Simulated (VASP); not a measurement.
# Ni (C2/c) in VASP: notebook, part 2 of 3

VASP 6.6.1.

## Step 3: Single point, PBE (10.57 Å³/atom)

This run uses another cell than the first one, of 10.57 Å³/atom.

The input, INCAR:

```
SYSTEM = Ni
PREC = Accurate ; ENCUT = 520
EDIFF = 1E-6 ; ISMEAR = -1
SIGMA = 0.1 ; LREAL = .False.
LASPH = .True. ; NELM = 60
ALGO = Normal ; ISIF = 2
LWAVE = .False. ; LCHARG = .True.
GGA = PE ; LELF = .True.
LVHAR = .True. ; NBANDS = 17
```

The input, KPOINTS:

```
Automatic mesh
0
Gamma
  17 17 16
  0 0 0
```

The input, POSCAR:

```
Ni
1.0
   -2.9069421004      2.9072883104      1.2006382866
    2.9072883104     -2.9069421004      1.2006382866
    1.5135323242      1.5135323242     -1.2000042025
Ni
2
Direct
    0.0000238181      0.9999761819      0.0000000000
    0.7499761819      0.2500238181      0.5000000000
```

Potentials or basis: VASP PAW PBE potentials, release 64 (Ni).

On the command line:

```
> cat potpaw_PBE.64/Ni/POTCAR > POTCAR
> mpirun -np 1 vasp_std > vasp.out
```

OUTCAR:

```text
SYSTEM = Ni
   PREC = Accurate
   ENCUT = 520
   EDIFF = 1E-6
   ISMEAR = -1
   LREAL = .False.
   LASPH = .True.
   NELM = 60
   ISIF = 2
   GGA = PE

 ion  position               nearest neighbor table
   1  0.000  1.000  0.000-   2 2.39   2 2.39   2 2.39   2 2.39   2 2.93   2 2.93   2 2.94   2 2.94

   2  0.750  0.250  0.500-   1 2.39   1 2.39   1 2.39   1 2.39   1 2.93   1 2.93   1 2.94   1 2.94

  LATTYP: Found a base centered monoclinic cell.
 ALAT       =     2.4012766231
 B/A-ratio  =     3.4242466789
 C/A-ratio  =     1.0219100889
 COS(beta)  =    -0.4888435611

  Lattice vectors:

 A1 = (  -2.9069421004,   2.9072883104,   1.2006382866)
 A2 = (   2.9072883104,  -2.9069421004,   1.2006382866)
 A3 = (   1.5135323242,   1.5135323242,  -1.2000042025)

Analysis of symmetry for initial positions (statically):
=====================================================================
 Subroutine PRICEL returns:
 Original cell was already a primitive cell.

 Routine SETGRP: Setting up the symmetry group for a
 base centered monoclinic supercell.

 Subroutine GETGRP returns: Found  4 space group operations
 (whereof  2 operations were pure point group operations)
 out of a pool of  4 trial point group operations.

The static configuration has the point symmetry C_2 .
 The point group associated with its full space group is C_2h.

Analysis of symmetry for dynamics (positions and initial velocities):
=====================================================================
 Subroutine PRICEL returns:
 Original cell was already a primitive cell.

 Routine SETGRP: Setting up the symmetry group for a
 base centered monoclinic supercell.

 Subroutine GETGRP returns: Found  4 space group operations
 (whereof  2 operations were pure point group operations)
 out of a pool of  4 trial point group operations.

The dynamic configuration has the point symmetry C_2 .
 The point group associated with its full space group is C_2h.

 Subroutine INISYM returns: Found  4 space group operations
 (whereof  2 operations are pure point group operations),
 and found     1 'primitive' translations

----------------------------------------------------------------------------------------

                                     Primitive cell

  volume of cell :      21.1337

  direct lattice vectors                    reciprocal lattice vectors
    -2.906942100  2.907288310  1.200638287     0.079074512  0.251066320  0.416397558
     2.907288310 -2.906942100  1.200638287     0.251066320  0.079074512  0.416397558
     1.513532324  1.513532324 -1.200004202     0.330315278  0.330315278 -0.000095248

  length of vectors
     4.283009455  4.283009455  2.453888807     0.492619531  0.492619531  0.467136356

  position of ions in fractional coordinates (direct lattice)
     0.000023818  0.999976182  1.000000000
     0.749976182  0.250023818  0.500000000

  ion indices of the primitive-cell ions
   primitive index   ion index
                 1           1
                 2           2

----------------------------------------------------------------------------------------

 KPOINTS: Automatic mesh

Automatic generation of k-mesh.
 Grid dimensions read from file:
 generate k-points for:   17   17   16

 Generating k-lattice:

  Cartesian coordinates                     Fractional coordinates (reciprocal lattice)
     0.004651442  0.014768607  0.024493974     0.058823529  0.000000000  0.000000000
     0.014768607  0.004651442  0.024493974     0.000000000  0.058823529  0.000000000
     0.020644705  0.020644705 -0.000005953    -0.000000000 -0.000000000  0.062500000

  Length of vectors
     0.028977619  0.028977619  0.029196022

  Shift w.r.t. Gamma in fractional coordinates (k-lattice)
     0.000000000  0.000000000  0.000000000

 Subroutine IBZKPT returns following result:
 ===========================================

 Found   1233 irreducible k-points:

 Following reciprocal coordinates:
            Coordinates               Weight
  0.000000  0.000000  0.000000      1.000000
  0.058824  0.000000  0.000000      4.000000
  0.117647  0.000000  0.000000      4.000000
  0.176471  0.000000  0.000000      4.000000
  0.235294  0.000000  0.000000      4.000000
  0.294118  0.000000  0.000000      4.000000
[... 16 lines left out ...]
 -0.176471  0.058824 -0.000000      4.000000
 -0.117647  0.058824 -0.000000      4.000000
 [... further k-points ...]
   k-points           NKPTS =   1233   k-points in BZ     NKDIM =   1233   number of bands    NBANDS=     17
   number of dos      NEDOS =    301   number of ions     NIONS =      2
   total plane-waves  NPLWV =  18432
   dimension x,y,z NGX =    32 NGY =   32 NGZ =   18
   dimension x,y,z NGXF=    64 NGYF=   64 NGZF=   36
   ions per type =               2
   NGX,Y,Z   is equivalent  to a cutoff of  12.42, 12.42, 12.19 a.u.
   NGXF,Y,Z  is equivalent  to a cutoff of  24.84, 24.84, 24.39 a.u.
 SYSTEM =  Ni
   PREC   = accura    normal or accurate (medium, high low for compatibility)
   ISTART =      0    job   : 0-new  1-cont  2-samecut
   ICHARG =      2    charge: 1-file 2-atom 10-const
   ISPIN  =      1    spin polarized calculation?
   LNONCOLLINEAR =      F non collinear calculations
   LSORBIT =      F    spin-orbit coupling
   LASPH  =      T    aspherical Exc in radial PAW
   ENCUT  =  520.0 eV  38.22 Ry    6.18 a.u.   7.96  7.96  4.56*2*pi/ulx,y,z
   NELM   =     60;   NELMIN=  2; NELMDL= -5     # of ELM steps
   EDIFF  = 0.1E-05   stopping-criterion for ELM
   LREAL  =      F    real-space projection
   EDIFFG = 0.1E-04   stopping-criterion for IOM
   NSW    =      0    number of steps for IOM
   IBRION =     -1    ionic relax: 0-MD 1-quasi-New 2-CG
   NFREE  =      0    steps in history (QN), initial steepest desc. (CG)
   ISIF   =      2    stress and relaxation
   ISYM   =      2    0-nonsym 1-usesym 2-fastsym
   POTIM  = 0.5000    time-step for ionic-motion
   TEBEG  =    0.0;   TEEND  =   0.0 temperature during run
   PSTRESS=    0.0 pullay stress
   NELECT =      20.0000    total number of electrons
   NUPDOWN=      -1.0000    fix difference up-down
   EMIN   =  10.00;   EMAX   =-10.00  energy-range for DOS
   EFERMI =   0.00;   METHOD = LEGACY
   ISMEAR =    -1;   SIGMA  =   0.10  broadening in eV -4-tet -1-fermi 0-gaus
   EFERMI_NEDOS =   21; number of points for ismear=-14 and -15
   IALGO  =     38    algorithm
   IMIX   =      4    mixing-type and parameters
     AMIX     =   0.40;   BMIX     =  1.00
     AMIX_MAG =   1.60;   BMIX_MAG =  1.00
  volume/ion in A,a.u.               =      10.57        71.31
  Fermi-wavevector in a.u.,A,eV,Ry     =   1.607285  3.037328 35.148818  2.583365
  Thomas-Fermi vector in A             =   2.703338
   LORBIT       =      0    0 simple, 1 ext, 2 COOP (PROOUT), +10 PAW based schemes
   GGA     = PE    functional components
[... 5 lines left out ...]
 non-spin polarized calculation
  energy-cutoff  :      520.00
  volume of cell :       21.13
 maximum number of plane-waves:       585
   NGX = 15   NGY = 15   NGZ =  9

 number of electron      20.0000015 magnetization

 Free energy of the ion-electron system (eV)
  ---------------------------------------------------
  ext. energy  EPLUGINS =         0.00000000
  ---------------------------------------------------
  free energy    TOTEN  =       -10.75700315 eV

  energy without entropy =      -10.59120779  energy(sigma->0) =      -10.67410547

 E-fermi :   9.6459     XC(G=0): -13.4188

 val. band max:        9.6454410733   @ k =   0.4118   0.1765   0.0000
 cond. band min:       9.6459290176   @ k =  -0.1176   0.3529   0.2500
 fundamental gap:      0.0004879442
 Fermi energy:         9.6458942641

 k-point     1 :       0.0000    0.0000    0.0000
  band No.  band energies     occupation
      1       0.5763      2.00000
      2       5.0364      2.00000
      3       7.2569      2.00000
      4       7.5873      2.00000
      5       8.0092      2.00000
      6       8.0257      2.00000
[... 9 lines left out ...]
     16      35.2608      0.00000
     17      36.8311      0.00000
[... 441 lines left out ...]
 k-point    24 :      -0.1176    0.0588   -0.0000
  band No.  band energies     occupation
      1       0.7782      2.00000
      2       5.0707      2.00000
      3       7.2589      2.00000
      4       7.6172      2.00000
      5       7.9690      2.00000
      6       8.0206      2.00000
[... 9 lines left out ...]
     16      33.8935      0.00000
     17      35.0981      0.00000

 [... further k-points ...]

------------------------ aborting loop because EDIFF is reached ----------------------------------------

  FORCE on cell =-STRESS in cart. coord.  units (eV):
  Direction    XX          YY          ZZ          XY          YZ          ZX
  --------------------------------------------------------------------------------------
  -------------------------------------------------------------------------------------
  Total        1.1482536      1.1482536      1.1196417      0.0314102     -0.0029469     -0.0029468
  in kB       87.0507719     87.0507719     84.8816615      2.3812550     -0.2234050     -0.2234008
  external PRESSURE =      86.3277351 kB  Pullay stress =       0.0000000 kB

 VOLUME and BASIS-vectors are now :
 -----------------------------------------------------------------------------
  energy-cutoff  :      520.00
  volume of cell :       21.13
      direct lattice vectors                 reciprocal lattice vectors
    -2.906942100  2.907288310  1.200638287     0.079074512  0.251066320  0.416397558
     2.907288310 -2.906942100  1.200638287     0.251066320  0.079074512  0.416397558
     1.513532324  1.513532324 -1.200004202     0.330315278  0.330315278 -0.000095248

 POSITION                                       TOTAL-FORCE (eV/Angst)
 -----------------------------------------------------------------------------------
      2.90715     -2.90680      1.20064         0.001794     -0.001794     -0.000000
     -0.69648      2.21036      0.60064        -0.001794      0.001794      0.000000
 -----------------------------------------------------------------------------------
    total drift:                                0.000000      0.000000     -0.000000

  FREE ENERGIE OF THE ION-ELECTRON SYSTEM (eV)
  ---------------------------------------------------
  free  energy   TOTEN  =       -10.7570031462 eV

  energy  without entropy=      -10.5912077866  energy(sigma->0) =      -10.67410547
```

OSZICAR:

```text
N       E                     dE             d eps       ncg     rms          rms(c)
DAV:   1     0.879685383920E+02    0.87969E+02   -0.93219E+03 44594   0.169E+03
DAV:   2    -0.959062578911E+01   -0.97559E+02   -0.91721E+02 42135   0.255E+02
DAV:   3    -0.127368668207E+02   -0.31462E+01   -0.30723E+01 47049   0.605E+01
DAV:   4    -0.127768627202E+02   -0.39996E-01   -0.39977E-01 52660   0.576E+00
DAV:   5    -0.127777394514E+02   -0.87673E-03   -0.87669E-03 47712   0.771E-01    0.140E+01
DAV:   6    -0.113631170881E+02    0.14146E+01   -0.10090E+01 43847   0.683E+01    0.787E+00
DAV:   7    -0.107949113108E+02    0.56821E+00   -0.20352E+00 44245   0.280E+01    0.265E+00
DAV:   8    -0.107602833565E+02    0.34628E-01   -0.16156E-02 64344   0.221E+00    0.715E-01
DAV:   9    -0.107569864731E+02    0.32969E-02   -0.10317E-03 62931   0.393E-01    0.545E-02
DAV:  10    -0.107570017080E+02   -0.15235E-04   -0.59002E-05 44214   0.832E-02    0.321E-02
DAV:  11    -0.107570029144E+02   -0.12064E-05   -0.27065E-06 49749   0.163E-02    0.527E-03
DAV:  12    -0.107570031462E+02   -0.23176E-06   -0.32887E-07 23228   0.720E-03
   1 F= -.10757003E+02 E0= -.10674105E+02  d E =-.165795E+00
```

stdout:

```text
POSCAR found type information on POSCAR Ni
 POSCAR found :  1 types and       2 ions
 scaLAPACK will be used
 LDA part: xc-table for (Slater+PW92), standard interpolation
 POSCAR, INCAR and KPOINTS ok, starting setup
 FFT: planning ... GRIDC
 FFT: planning ... GRID_SOFT
 FFT: planning ... GRID
 WAVECAR not read
 entering main loop
```

It took 3 min on 1 thread of Intel Xeon 6975P-C (Granite Rapids), shared host; peak memory 0.46 GiB.

What came out:

| Quantity | Value |
| --- | --- |
| Free energy | -10.7570 eV |
| Pressure | 8.6 GPa |
| Band gap on the k mesh | zero (bands 10 and 11 overlap by 0.77 eV) |

Forces in eV/Å, atoms in the order of the input:
```
Ni   0.002 -0.002  0.000
Ni  -0.002  0.002  0.000
```

Stress tensor (GPa, compression positive):
```
 8.71  0.24 -0.02
 0.24  8.71 -0.02
-0.02 -0.02  8.49
```

Caveat: the cell stands under pressure; the run has no spin polarisation.

## Step 4: Single point, PBE (11.01 Å³/atom)

This run uses another cell than the first one, of 11.01 Å³/atom.

The input, INCAR:

```
PREC     = Accurate       # precision mode
ENCUT    = 520            # plane-wave cutoff, eV
EDIFF    = 1E-6           # SCF threshold, eV
ISMEAR   = -1             # smearing method
SIGMA    = 0.1            # smearing width, eV
LREAL    = False          # projectors in reciprocal space
LASPH    = True           # aspherical terms in the spheres
NELM     = 100            # most SCF steps
ALGO     = Normal         # electronic algorithm
ISIF     = 2              # what is computed and relaxed
LWAVE    = False          # write WAVECAR
LCHARG   = True           # write CHGCAR
GGA      = PE             # functional
LELF     = True           # ELF
LVHAR    = True         
NBANDS   = 17             # bands
```

The input, KPOINTS:

```
Automatic mesh
0
Gamma
  17 17 16
```

The input, POSCAR:

```
Ni
1.0
   -2.9467681740      2.9471191272      1.2170874305
    2.9471191272     -2.9467681740      1.2170874305
    1.5342682205      1.5342682205     -1.2164446592
Ni
2
Direct
    0.0000238181      0.9999761819      0.0000000000
    0.7499761819      0.2500238181      0.5000000000
```

Potentials or basis: VASP PAW PBE potentials, release 64 (Ni).

On the command line:

```
> cat potpaw_PBE.64/Ni/POTCAR > POTCAR
> mpirun -np 1 vasp_std > vasp.out
```

OUTCAR:

```text
PREC = Accurate
   ENCUT = 520
   EDIFF = 1E-6
   ISMEAR = -1
   LREAL = False
   LASPH = True
   NELM = 100
   ISIF = 2
   GGA = PE

 ion  position               nearest neighbor table
   1  0.000  1.000  0.000-   2 2.43   2 2.43   2 2.43   2 2.43   2 2.97   2 2.97   2 2.98   2 2.98

   2  0.750  0.250  0.500-   1 2.43   1 2.43   1 2.43   1 2.43   1 2.97   1 2.97   1 2.98   1 2.98

  LATTYP: Found a base centered monoclinic cell.
 ALAT       =     2.4341749116
 B/A-ratio  =     3.4242466787
[... 673 lines left out ...]
------------------------ aborting loop because EDIFF is reached ----------------------------------------

  FORCE on cell =-STRESS in cart. coord.  units (eV):
  Direction    XX          YY          ZZ          XY          YZ          ZX
  --------------------------------------------------------------------------------------
  -------------------------------------------------------------------------------------
  Total       -0.0036253     -0.0036253      0.0100070      0.0143894     -0.0028408     -0.0028408
  in kB       -0.2638465     -0.2638465      0.7283017      1.0472456     -0.2067502     -0.2067511
  external PRESSURE =       0.0668696 kB  Pullay stress =       0.0000000 kB

 VOLUME and BASIS-vectors are now :
 -----------------------------------------------------------------------------
  energy-cutoff  :      520.00
  volume of cell :       22.01
      direct lattice vectors                 reciprocal lattice vectors
    -2.946768174  2.947119127  1.217087430     0.078005806  0.247673116  0.410769874
     2.947119127 -2.946768174  1.217087430     0.247673116  0.078005806  0.410769874
     1.534268221  1.534268221 -1.216444659     0.325851011  0.325851011 -0.000093961

 POSITION                                       TOTAL-FORCE (eV/Angst)
 -----------------------------------------------------------------------------------
      2.94698     -2.94663      1.21709         0.001505     -0.001505      0.000000
     -0.70602      2.24064      0.60887        -0.001505      0.001505     -0.000000
 -----------------------------------------------------------------------------------
    total drift:                                0.000000      0.000000     -0.000000

  FREE ENERGIE OF THE ION-ELECTRON SYSTEM (eV)
  ---------------------------------------------------
  free  energy   TOTEN  =       -10.7797229187 eV

  energy  without entropy=      -10.6079254297  energy(sigma->0) =      -10.69382417
```

OSZICAR:

```text
N       E                     dE             d eps       ncg     rms          rms(c)
DAV:   1     0.889090270571E+02    0.88909E+02   -0.93251E+03 44186   0.167E+03
DAV:   2    -0.956827624394E+01   -0.98477E+02   -0.92594E+02 42057   0.254E+02
DAV:   3    -0.127608671434E+02   -0.31926E+01   -0.31159E+01 47249   0.607E+01
DAV:   4    -0.128013382769E+02   -0.40471E-01   -0.40451E-01 52639   0.579E+00
DAV:   5    -0.128021872270E+02   -0.84895E-03   -0.84891E-03 47758   0.751E-01    0.135E+01
DAV:   6    -0.114745712243E+02    0.13276E+01   -0.10798E+01 43699   0.699E+01    0.836E+00
DAV:   7    -0.108137235832E+02    0.66085E+00   -0.22992E+00 43939   0.293E+01    0.239E+00
DAV:   8    -0.107832745983E+02    0.30449E-01   -0.15442E-02 64208   0.195E+00    0.699E-01
DAV:   9    -0.107797045346E+02    0.35701E-02   -0.10408E-03 64158   0.438E-01    0.606E-02
DAV:  10    -0.107797214257E+02   -0.16891E-04   -0.61690E-05 44088   0.820E-02    0.363E-02
DAV:  11    -0.107797228219E+02   -0.13961E-05   -0.28278E-06 49755   0.157E-02    0.415E-03
DAV:  12    -0.107797229187E+02   -0.96815E-07   -0.28318E-07 23379   0.630E-03
   1 F= -.10779723E+02 E0= -.10693824E+02  d E =-.171797E+00
```

Run time: 2.8 min. Hardware: 1 thread of Intel Xeon 6975P-C (Granite Rapids), shared host; peak memory 0.48 GiB.

Results:

| Quantity | Value |
| --- | --- |
| Free energy | -10.7797 eV |
| Pressure | 0.0 GPa |
| Band gap on the k mesh | zero (bands 10 and 11 overlap by 0.73 eV) |

Forces on the atoms (eV/Å):
```
Ni   0.002 -0.002  0.000
Ni  -0.002  0.002  0.000
```

Levels at points of the mesh, in eV from the Fermi level:
```
           k point  band 8  band 9  band 10  band 11  band 12  band 13
(0.00, 0.00, 0.00)   -1.29   -0.56    -0.52    -0.44    -0.02     5.54
(0.00, 0.00, 0.50)   -0.54    0.05     0.05     2.34     2.34    10.74
```

Caveat: the run has no spin polarisation. Spin polarisation is off, so any magnetic state and its effect on volume and gap are missing.

(Continued in part 3 of 3.)
